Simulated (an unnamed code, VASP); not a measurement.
**AgI in VASP and in the unnamed code**

File INCAR:

```
PREC = Accurate ; ENCUT = 500
EDIFF = 1E-6 ; ISMEAR = 0
SIGMA = 0.05 ; LREAL = False
LASPH = True ; NELM = 200
ALGO = Normal ; ISIF = 2
LWAVE = False ; LCHARG = False
MAGMOM = 0 0 0 0 0 0 0 0 0 0 0 0 ; LORBIT = 11
LSORBIT = True ; GGA_COMPAT = False
LORBMOM = True ; LMAXMIX = 4
GGA = PE ; NBANDS = 50
```

Contents of KPOINTS:

```
regular mesh
0
Gamma
  6 6 4
```

The input POSCAR:

```
AgI
1.0
    4.5800019196     -0.0000000001      0.0000000000
   -2.2900009597      3.9663980118      0.0000000000
    0.0000000000      0.0000000000      7.5100005554
Ag I
2 2
Direct
    0.3333333333      0.6666666667      0.0000000000
    0.6666666667      0.3333333333      0.5000000000
    0.3333333333      0.6666666667      0.3750000000
    0.6666666667      0.3333333333      0.8750000000
```

Input for the unnamed code:

```yaml
crystal:
  lattice:
    - [4.5800019196, -1.0e-10, 0.0]
    - [-2.2900009597, 3.9663980118, 0.0]
    - [0.0, 0.0, 7.5100005554]
  atoms:
    - { symbol: Ag, position: [0.3333333333, 0.6666666667, 0.0] }
    - { symbol: Ag, position: [0.6666666667, 0.3333333333, 0.5] }
    - { symbol: I, position: [0.3333333333, 0.6666666667, 0.375] }
    - { symbol: I, position: [0.6666666667, 0.3333333333, 0.875] }
basis:
  ecutwfc: 420
  ecutrho_ratio: 4
kpoints:
  mp_grid: { grid: [6, 6, 4] }
hamiltonian:
  xc: pbe
scf:
  occupations: { method: gaussian, width: 0.05 }
output:
  forces: true
  stress: true
  eigenvalues: true
  populations: true
  topological_invariants: true
magnetization:
  noncollinear: true
  spin_orbit: true
```

Alike in both runs: task single point; functional PBE; k mesh 6 × 6 × 4; occupations gaussian, width 0.05 eV; non-collinear spin, spin-orbit coupling.

|  | VASP | unnamed code |
| --- | --- | --- |
| version | VASP 6.6.1 | unnamed code |
| potentials or method | VASP PAW PBE potentials, release 64 (Ag, I) | plane waves, PAW |
| plane-wave cutoff (eV) | 500 | 420 |
| valence electrons in the cell | 36 | 72 |

```csv
,VASP,unnamed code,unnamed code less VASP
pressure (GPa),2.0,2.0,+0.05
"traceless stress, the component that is largest in VASP (GPa)",-0.10,-0.10,0.000
rms of the force components (eV/Å),0.012,0.012,+0.0001
```

Atom by atom the forces differ by 0.000 eV/Å (rms over components). VASP's potentials hold 36 valence electrons a cell and the unnamed code's 72, so a difference there can come from the potentials and not from the codes.

How long it took:

- unnamed code: 84 s of wall time on 8 threads of an Arm Neoverse V2, started by `dft run input.yaml --threads 8 --pin off --max-ram 15360MiB --backend cpu --events-out ev --progress --plain --runs-dir out`.

Each time is that of a single run on a host shared with other jobs, which can slow it. A time includes anything else that the run computed. The unnamed code was a development build. These times show the scale of the cost.
